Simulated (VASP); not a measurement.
Set up this calculation in VASP 6.6.1, as the native input.

| Property | Result |
| --- | --- |
| Task | single point |
| Functional | PBE |
| Potentials or basis | VASP PAW PBE potentials, release 64 (Mg, Zr_sv, H) |
| Cutoff | 600 eV |
| k mesh | 3 × 3 × 3 |
| Occupations | gaussian, width 0.15 eV |
| Spin | no spin polarisation |
| Dipole correction | no |
| Further INCAR settings | ALGO = Normal; EDIFF = 1e-06; NBANDS = 18 |

The structure of MgZrH4 lies in POSCAR:

```
MgZrH4
1.0
    3.2470149877      0.0000000000      0.0000000000
    0.0000000000      3.2470149877      0.0000000000
    0.0000000000      0.0000000000      5.0515625978
Mg Zr H
1 1 4
Direct
    0.5000000000      0.5000000000      0.0000000000
    0.0000000000      0.0000000000      0.5000000000
    0.0000000000      0.5000000000      0.7576633524
    0.5000000000      0.0000000000      0.7576633524
    0.0000000000      0.5000000000      0.2423366476
    0.5000000000      0.0000000000      0.2423366476
```

The cell was generated, and may not be a known phase.

These files were run (other wordings do the same):

INCAR

```
SYSTEM = MgZrH4
PREC     = Accurate       ! precision mode
ENCUT    = 600            ! plane-wave cutoff, eV
EDIFF    = 1E-6           ! SCF threshold, eV
ISMEAR   = 0              ! smearing method
SIGMA    = 0.15           ! smearing width, eV
LREAL    = .FALSE.        ! projectors in reciprocal space
LASPH    = .TRUE.         ! aspherical terms in the spheres
NELM     = 120            ! most SCF steps
ALGO     = Normal         ! electronic algorithm
ISIF     = 2              ! what is computed and relaxed
LWAVE    = .FALSE.        ! write WAVECAR
LCHARG   = .FALSE.        ! write CHGCAR
GGA      = PE             ! functional
NBANDS   = 18             ! bands
GGA_COMPAT= .FALSE.
```

KPOINTS

```
regular mesh
0
G
  3 3 3
  0 0 0
```

Potentials or basis: VASP PAW PBE potentials, release 64 (Mg, Zr_sv, H).

Command:

```console
$ cat potpaw_PBE.64/Mg/POTCAR potpaw_PBE.64/Zr_sv/POTCAR potpaw_PBE.64/H/POTCAR > POTCAR
$ mpirun -np 1 vasp_std > vasp.out
```

Results of the run:

- Pressure: -0.2 GPa
- Largest force: 0.017 eV/Å
- Band gap on the k mesh: 0.54 eV (least direct gap 1.81 eV)

Caveat: the k points lie up to 0.65 Å⁻¹ apart.

Wall time 8.2 s on 1 thread of AMD EPYC 7R13 Processor (Zen 3), with other jobs on the host, peak memory 0.15 GiB.
